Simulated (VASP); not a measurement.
Set up this calculation in VASP 6.6.1, as the native input.

- Task: single point
- Functional: LDA
- Potentials or basis: VASP PAW LDA potentials, release 64 (Si)
- Cutoff: 520 eV
- k mesh: 2 × 2 × 2
- Occupations: fermi-dirac, width 0.05 eV
- Spin: no spin polarisation
- Dipole correction: no
- Further INCAR settings: LREAL = Auto; ALGO = Normal; EDIFF = 1e-07; NBANDS = 48

The structure of Si (a cell with a defect) lies in POSCAR:

```
Si
1.0
    0.0000000000      5.4300000000      5.4300000000
    5.4300000000      0.0000000000      5.4300000000
    5.4300000000      5.4300000000      0.0000000000
Si
17
Direct
    0.0501532228     -0.0161261510     -0.0169313076
    0.1331183241      0.1270686004      0.1263229282
   -0.0082873849      0.0117227440      0.4983511050
    0.1330685083      0.1271064457      0.6136574586
   -0.0082184162      0.4991377532      0.0107598527
    0.1329604052      0.6144569061      0.1263887661
   -0.0082065378      0.4991999079      0.4985295580
    0.0755994475      0.6422182320      0.6412370166
    0.5048361878      0.0103579190      0.0092827808
    0.6735174954      0.1097267035      0.1085631676
    0.5048156538      0.0103313076      0.4759049724
    0.6199949355      0.1492457643      0.6155564457
    0.5047941068      0.4771042357      0.0091981584
    0.6199879374      0.6167013812      0.1480741252
    0.4520003683      0.5168637201      0.5157160221
    0.6199737569      0.6166741252      0.6155781768
    0.5614278085      0.8138729282      0.8125362799
```

These files were run (other wordings do the same):

INCAR

```
SYSTEM = Si
ALGO = Normal ; EDIFF = 1E-7
ENCUT = 520 ; ISIF = 2
ISMEAR = -1 ; LASPH = .TRUE.
LCHARG = .FALSE. ; LREAL = Auto
LWAVE = .FALSE. ; NBANDS = 48
NELM = 100 ; PREC = Accurate
SIGMA = 0.05
```

KPOINTS

```
k-points
0
G
  2 2 2
  0 0 0
```

Potentials or basis: VASP PAW LDA potentials, release 64 (Si).

Launch:

```bash
$ cat potpaw_LDA.64/Si/POTCAR > POTCAR
$ mpirun -np 1 vasp_std > vasp.out
```

It gave:

```yaml
Pressure: 1.3 GPa
Largest_force: 0.009 eV/Å
Band_gap_on_the_k_mesh: zero (bands 34 and 35 overlap by 0.02 eV)
```

Caveat: the k points lie up to 0.50 Å⁻¹ apart.

It took 88 s on 1 thread of Intel(R) Xeon(R) 6975P-C (Granite Rapids) (shared host), peak memory 0.37 GiB.
